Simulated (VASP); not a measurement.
# HS (Fm-3m) in VASP: notebook

The runs below take HS through relaxation of cell and atoms, single point, with PBE.

Everything below comes from runs of VASP 6.6.1. Logs are shortened: lines on timing, memory, paths and dates and some standing lists are left out, and cuts for length are marked.

### 1 The cell of the first run

It takes space group Fm-3m (No. 225, cubic). The conventional cell has a = 4.918 Å, b = 4.918 Å, c = 4.918 Å, α = 90.00°, β = 90.00°, γ = 90.00°. Within 3.2 Å of S (site symmetry m-3m) lie 6 H at 2.46 Å. H (site symmetry m-3m) has 6 S at 2.46 Å within 3.2 Å.

### 2 Relaxation of cell and atoms, PBE, target pressure 5 GPa, at which the enthalpy is minimised

Contents of INCAR:

```
PREC = Accurate
ENCUT = 500
EDIFF = 1E-7
ISMEAR = -1
SIGMA = 0.1
LREAL = False
LASPH = True
NELM = 120
ALGO = Normal
ISIF = 3
LWAVE = False
LCHARG = False
GGA = PE
IBRION = 2
NSW = 60
EDIFFG = -0.01
PSTRESS = 50.0
GGA_COMPAT = False
NELMIN = 4
```

Contents of KPOINTS:

```
regular mesh
0
Gamma
  12 12 12
```

Contents of POSCAR:

```
HS
1.0
    0.0000000000      2.4588110000      2.4588110000
    2.4588110000      0.0000000000      2.4588110000
    2.4588110000      2.4588110000      0.0000000000
S H
1 1
Direct
    0.0000000000      0.0000000000      0.0000000000
    0.5000000000      0.5000000000      0.5000000000
```

Potentials or basis: VASP PAW PBE potentials, release 64 (S, H).

The run is started by

```console
$ cat potpaw_PBE.64/S/POTCAR potpaw_PBE.64/H/POTCAR > POTCAR
$ mpirun -np 1 vasp_std > vasp.out
```

OUTCAR:

```text
PREC = Accurate
   ENCUT = 500
   EDIFF = 1E-7
   ISMEAR = -1
   LREAL = False
   LASPH = True
   NELM = 120
   ISIF = 3
   GGA = PE
   IBRION = 2
   NSW = 60
   EDIFFG = -0.01
   PSTRESS = 50.0
   NELMIN = 4

 ion  position               nearest neighbor table
   1  0.000  0.000  0.000-
   2  0.500  0.500  0.500-

  LATTYP: Found a face centered cubic cell.
 ALAT       =     4.9176220000

  Lattice vectors:

 A1 = (   0.0000000000,   2.4588110000,   2.4588110000)
 A2 = (   2.4588110000,   0.0000000000,   2.4588110000)
 A3 = (   2.4588110000,   2.4588110000,   0.0000000000)

Analysis of symmetry for initial positions (statically):
=====================================================================
 Subroutine PRICEL returns:
 Original cell was already a primitive cell.

 Routine SETGRP: Setting up the symmetry group for a
 face centered cubic supercell.

 Subroutine GETGRP returns: Found 48 space group operations
 (whereof 48 operations were pure point group operations)
 out of a pool of 48 trial point group operations.

The static configuration has the point symmetry O_h .

Analysis of symmetry for dynamics (positions and initial velocities):
=====================================================================
 Subroutine PRICEL returns:
 Original cell was already a primitive cell.

 Routine SETGRP: Setting up the symmetry group for a
 face centered cubic supercell.

 Subroutine GETGRP returns: Found 48 space group operations
 (whereof 48 operations were pure point group operations)
 out of a pool of 48 trial point group operations.

The dynamic configuration has the point symmetry O_h .

 Subroutine INISYM returns: Found 48 space group operations
 (whereof 48 operations are pure point group operations),
 and found     1 'primitive' translations

----------------------------------------------------------------------------------------

                                     Primitive cell

  volume of cell :      29.7307

  direct lattice vectors                    reciprocal lattice vectors
     0.000000000  2.458811000  2.458811000    -0.203350319  0.203350319  0.203350319
     2.458811000  0.000000000  2.458811000     0.203350319 -0.203350319  0.203350319
     2.458811000  2.458811000  0.000000000     0.203350319  0.203350319 -0.203350319

  length of vectors
     3.477283864  3.477283864  3.477283864     0.352213083  0.352213083  0.352213083

  position of ions in fractional coordinates (direct lattice)
     0.000000000  0.000000000  0.000000000
     0.500000000  0.500000000  0.500000000

  ion indices of the primitive-cell ions
   primitive index   ion index
                 1           1
                 2           2

----------------------------------------------------------------------------------------

 KPOINTS: regular mesh

Automatic generation of k-mesh.
 Grid dimensions read from file:
 generate k-points for:   12   12   12

 Generating k-lattice:

  Cartesian coordinates                     Fractional coordinates (reciprocal lattice)
    -0.016945860  0.016945860  0.016945860     0.083333333  0.000000000  0.000000000
     0.016945860 -0.016945860  0.016945860     0.000000000  0.083333333  0.000000000
     0.016945860  0.016945860 -0.016945860     0.000000000  0.000000000  0.083333333

  Length of vectors
     0.029351090  0.029351090  0.029351090

  Shift w.r.t. Gamma in fractional coordinates (k-lattice)
     0.000000000  0.000000000  0.000000000

 Subroutine IBZKPT returns following result:
 ===========================================

 Found     72 irreducible k-points:

 Following reciprocal coordinates:
            Coordinates               Weight
  0.000000  0.000000  0.000000      1.000000
  0.083333  0.000000  0.000000      8.000000
  0.166667  0.000000  0.000000      8.000000
  0.250000  0.000000  0.000000      8.000000
  0.333333  0.000000  0.000000      8.000000
  0.416667  0.000000  0.000000      8.000000
[... 16 lines left out ...]
  0.500000  0.166667  0.000000     24.000000
 -0.416667  0.166667  0.000000     24.000000
 [... further k-points ...]
   k-points           NKPTS =     72   k-points in BZ     NKDIM =     72   number of bands    NBANDS=      7
   number of dos      NEDOS =    301   number of ions     NIONS =      2
   total plane-waves  NPLWV =  21952
   dimension x,y,z NGX =    28 NGY =   28 NGZ =   28
   dimension x,y,z NGXF=    56 NGYF=   56 NGZF=   56
   ions per type =               1   1
   NGX,Y,Z   is equivalent  to a cutoff of  13.39, 13.39, 13.39 a.u.
   NGXF,Y,Z  is equivalent  to a cutoff of  26.77, 26.77, 26.77 a.u.
 SYSTEM =  unknown system
   PREC   = accura    normal or accurate (medium, high low for compatibility)
   ISTART =      0    job   : 0-new  1-cont  2-samecut
   ICHARG =      2    charge: 1-file 2-atom 10-const
   ISPIN  =      1    spin polarized calculation?
   LNONCOLLINEAR =      F non collinear calculations
   LSORBIT =      F    spin-orbit coupling
   LASPH  =      T    aspherical Exc in radial PAW
   ENCUT  =  500.0 eV  36.75 Ry    6.06 a.u.   6.34  6.34  6.34*2*pi/ulx,y,z
   NELM   =    120;   NELMIN=  4; NELMDL= -5     # of ELM steps
   EDIFF  = 0.1E-06   stopping-criterion for ELM
   LREAL  =      F    real-space projection
   EDIFFG = -.1E-01   stopping-criterion for IOM
   NSW    =     60    number of steps for IOM
   IBRION =      2    ionic relax: 0-MD 1-quasi-New 2-CG
   NFREE  =      1    steps in history (QN), initial steepest desc. (CG)
   ISIF   =      3    stress and relaxation
   ISYM   =      2    0-nonsym 1-usesym 2-fastsym
   POTIM  = 0.5000    time-step for ionic-motion
   TEBEG  =    0.0;   TEEND  =   0.0 temperature during run
   PSTRESS=   50.0 pullay stress
   NELECT =       7.0000    total number of electrons
   NUPDOWN=      -1.0000    fix difference up-down
   EMIN   =  10.00;   EMAX   =-10.00  energy-range for DOS
   EFERMI =   0.00;   METHOD = LEGACY
   ISMEAR =    -1;   SIGMA  =   0.10  broadening in eV -4-tet -1-fermi 0-gaus
   EFERMI_NEDOS =   21; number of points for ismear=-14 and -15
   IALGO  =     38    algorithm
   IMIX   =      4    mixing-type and parameters
     AMIX     =   0.40;   BMIX     =  1.00
     AMIX_MAG =   1.60;   BMIX_MAG =  1.00
  volume/ion in A,a.u.               =      14.87       100.32
  Fermi-wavevector in a.u.,A,eV,Ry     =   1.010894  1.910313 13.903890  1.021907
  Thomas-Fermi vector in A             =   2.143911
   LORBIT       =      0    0 simple, 1 ext, 2 COOP (PROOUT), +10 PAW based schemes
   GGA     = PE    functional components
   LHFCALC =     F    Hartree Fock is set to
   AEXX    =    0.0000 exact exchange contribution
   IVDW    =     0    specifies the selected vdW correction
   LEPSILON=     F    determine dielectric tensor
   LRPA    =     F    only Hartree local field effects (RPA)
 conjugate gradient relaxation of ions
 non-spin polarized calculation
  energy-cutoff  :      500.00
  volume of cell :       29.73
 maximum number of plane-waves:       769
 NGX is ok and might be reduce to    28

--------------------------------------- Ionic step        1  -------------------------------------------

 number of electron       6.9999999 magnetization

 Free energy of the ion-electron system (eV)
  ---------------------------------------------------
  ext. energy  EPLUGINS =         0.00000000
  ---------------------------------------------------
  free energy    TOTEN  =        -4.48171126 eV

  energy without entropy =       -4.41978955  energy(sigma->0) =       -4.45075040

 E-fermi :   1.5967     XC(G=0):  -9.1550

 val. band max:        1.5865502257   @ k =  -0.2500   0.2500   0.0833
 cond. band min:       1.6062442849   @ k =  -0.2500   0.0833   0.0000
 fundamental gap:      0.0196940593
 Fermi energy:         1.5967463366

 k-point     1 :       0.0000    0.0000    0.0000
  band No.  band energies     occupation
      1     -11.3906      2.00000
      2       2.0400      0.02348
      3       2.3139      0.00154
      4       2.3139      0.00154
      5       2.3139      0.00154
      6      12.6519      0.00000
      7      12.6519      0.00000

 k-point     2 :       0.0833    0.0000    0.0000
  band No.  band energies     occupation
      1     -11.3119      2.00000
      2       1.0029      1.99474
      3       2.2796      0.00216
      4       2.2796      0.00216
      5       3.1708      0.00000
      6      12.3151      0.00000
      7      12.7740      0.00000
[... 363 lines left out ...]
  FREE ENERGIE OF THE ION-ELECTRON SYSTEM (eV)
  ---------------------------------------------------
  free  energy   TOTEN  =        -5.1366207561 eV

  energy  without entropy=       -5.1038096714  energy(sigma->0) =       -5.12021521

  enthalpy is  TOTEN    =        -4.5771394133 eV   P V=        0.5594813428

--------------------------------------- Ionic step        5  -------------------------------------------

 number of electron       7.0000000 magnetization

 Free energy of the ion-electron system (eV)
  ---------------------------------------------------
  ext. energy  EPLUGINS =         0.00000000
  ---------------------------------------------------
  free energy    TOTEN  =        -5.14723689 eV

  energy without entropy =       -5.11373671  energy(sigma->0) =       -5.13048680

 E-fermi :   7.2192     XC(G=0): -11.3110

 val. band max:        7.1618303353   @ k =  -0.4167   0.1667   0.0833
 cond. band min:       7.2219939845   @ k =  -0.2500   0.0833   0.0000
 fundamental gap:      0.0601636492
 Fermi energy:         7.2192172502

 k-point     1 :       0.0000    0.0000    0.0000
  band No.  band energies     occupation
      1      -9.8124      2.00000
      2       8.9577      0.00000
      3       8.9577      0.00000
      4       8.9577      0.00000
      5      10.1319      0.00000
      6      18.1901      0.00000
      7      18.1901      0.00000

 k-point     2 :       0.0833    0.0000    0.0000
  band No.  band energies     occupation
      1      -9.6588      2.00000
      2       7.4866      0.12910
      3       8.8692      0.00000
      4       8.8692      0.00000
      5      11.0722      0.00000
      6      17.9241      0.00000
      7      18.4242      0.00000
[... 242 lines left out ...]
 POSITION                                       TOTAL-FORCE (eV/Angst)
 -----------------------------------------------------------------------------------
     -0.00000      0.00000      0.00000        -0.000000      0.000000     -0.000000
      2.08867      2.08867      2.08867         0.000000      0.000000      0.000000
 -----------------------------------------------------------------------------------
    total drift:                               -0.000000      0.000000      0.000000

  FREE ENERGIE OF THE ION-ELECTRON SYSTEM (eV)
  ---------------------------------------------------
  free  energy   TOTEN  =        -5.1472368883 eV

  energy  without entropy=       -5.1137367093  energy(sigma->0) =       -5.13048680

  enthalpy is  TOTEN    =        -4.5785165755 eV   P V=        0.5687203128

 reached required accuracy - stopping structural energy minimisation
```

Wall time 2.2 min (1 thread of Intel Xeon 8481C, shared host); peak memory 0.16 GiB.

What came out:

* Free energy: -5.1472 eV
* Relaxed volume: 9.11 Å³/atom
* Relaxed cell: a = 2.954 Å, b = 2.954 Å, c = 2.954 Å, α = 60.00°, β = 60.00°, γ = 60.00°
* Space group after relaxing (to 0.1 Å): Fm-3m (No. 225)
* Energy change on relaxing (the run minimises the enthalpy): -332.8 meV/atom
* Ionic steps: 5
* Pressure after relaxing: 4.9 GPa
* Band gap on the k mesh: zero (an odd number of electrons rules out a gap without spin polarisation)

The path:
| step | energy change (eV) | largest force (eV/Å) | pressure (GPa) | volume (Å³) |
| --- | --- | --- | --- | --- |
| 1 | 0.0000 | 0.0000 | -14.30 | 29.73 |
| 2 | -0.5642 | 0.0000 | -9.43 | 22.67 |
| 3 | -0.6802 | 0.0000 | 0.22 | 19.18 |
| 4 | -0.6549 | 0.0000 | 6.61 | 17.93 |
| 5 | -0.6655 | 0.0000 | 4.90 | 18.22 |

Final structure:
```
S H
1.0
     0.00000    2.08867    2.08867
     2.08867    0.00000    2.08867
     2.08867    2.08867    0.00000
S H
1 1
Direct
  0.00000 0.00000 0.00000
  0.50000 0.50000 0.50000
```

Caveat: the cell is relaxed towards a set pressure, so the run minimises the enthalpy, not the energy; the volume moved by over 15 % at a fixed basis, so the end points are rough; an odd number of electrons without spin polarisation forces a metal; a magnetic or distorted state may lie lower.

(Part 1 of 2 ends here.)

The gap in the log of VASP goes by the Fermi energy; the results here count the filled bands.